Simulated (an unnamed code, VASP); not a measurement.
In3SbAs2 in VASP and in the unnamed code

File INCAR:

```
SYSTEM = In3SbAs2
  ALGO = Normal
  EDIFF = 1E-7
  ENCUT = 520
  GGA = PE
  ISIF = 2
  ISMEAR = -1
  LASPH = .TRUE.
  LCHARG = .FALSE.
  LREAL = .FALSE.
  LWAVE = .FALSE.
  NBANDS = 36
  NELM = 100
  PREC = Accurate
  SIGMA = 0.02
```

Contents of KPOINTS:

```
k-points
0
G
  6 6 6
  0 0 0
```

The input POSCAR:

```
In3SbAs2
1.0
   -2.2193866041      6.6550909457      3.1315398934
    2.2193866041     -6.6550909457      3.1315398934
    2.2193866041      6.6550909457     -3.1315398934
As In Sb
2 3 1
Direct
    0.3326410519      0.0007660252      0.3318750267
    0.6688909985      0.0007660252      0.6681249733
    0.5647435378      0.7394902188      0.8252533191
    0.9142368997      0.7394902188      0.1747466809
    0.2714415012      0.7714415012      0.5000000000
   -0.0019539892     -0.0019539892      0.0000000000
```

Input for the unnamed code:

```yaml
crystal:
  lattice:
    - [-2.2193866041, 6.6550909457, 3.1315398934]
    - [2.2193866041, -6.6550909457, 3.1315398934]
    - [2.2193866041, 6.6550909457, -3.1315398934]
  atoms:
    - { symbol: As, position: [0.3326410519, 0.0007660252, 0.3318750267] }
    - { symbol: In, position: [0.5647435378, 0.7394902188, 0.8252533191] }
    - { symbol: As, position: [0.6688909985, 0.0007660252, 0.6681249733] }
    - { symbol: In, position: [0.9142368997, 0.7394902188, 0.1747466809] }
    - { symbol: Sb, position: [-0.0019539892, -0.0019539892, 0.0] }
    - { symbol: In, position: [0.2714415012, 0.7714415012, 0.5] }
kpoints:
  mp_grid: { grid: [6, 6, 6] }
hamiltonian:
  xc: pbe
scf:
  occupations: { method: fermi_dirac, width: 0.02 }
  n_extra_bands: 5
output:
  forces: true
  stress: true
  eigenvalues: true
```

Alike in both runs: task single point; functional PBE; k mesh 6 × 6 × 6; occupations fermi-dirac, width 0.02 eV; no spin polarisation.

|  | VASP | unnamed code |
| --- | --- | --- |
| version | VASP 6.6.1 | unnamed code |
| potentials or method | VASP PAW PBE potentials, release 64 (As, In_d, Sb) | plane waves, PAW |
| plane-wave cutoff (eV) | 520 | 420 |
| valence electrons in the cell | 54 | 84 |

```csv
,VASP,unnamed code,unnamed code less VASP
pressure (GPa),1.5,1.4,-0.02
rms of the force components (eV/Å),0.008,0.009,+0.0009
```

The functional is the same, so the differences come from potentials, cutoffs and numerics. VASP's potentials hold 54 valence electrons a cell and the unnamed code's 84, so a difference there can come from the potentials and not from the codes.

Neither program's run includes spin-orbit coupling.

Cost of the runs:

|  | VASP | unnamed code |
| --- | --- | --- |
| wall time | not given | 18 s |
| run on | 1 core | 2 threads |
| processor | Intel Xeon 8259CL | Arm Neoverse V2 |
| launch command | `mpirun -np 1 vasp_std > vasp.out` | `dft run input.yaml --threads 2 --pin off --max-ram 3686MiB --backend cpu --events-out ev --progress --plain --runs-dir out` |

Each time is that of a single run on a shared host, so it is rough. A run may also have computed things that aren't shown. The unnamed code was a development build.
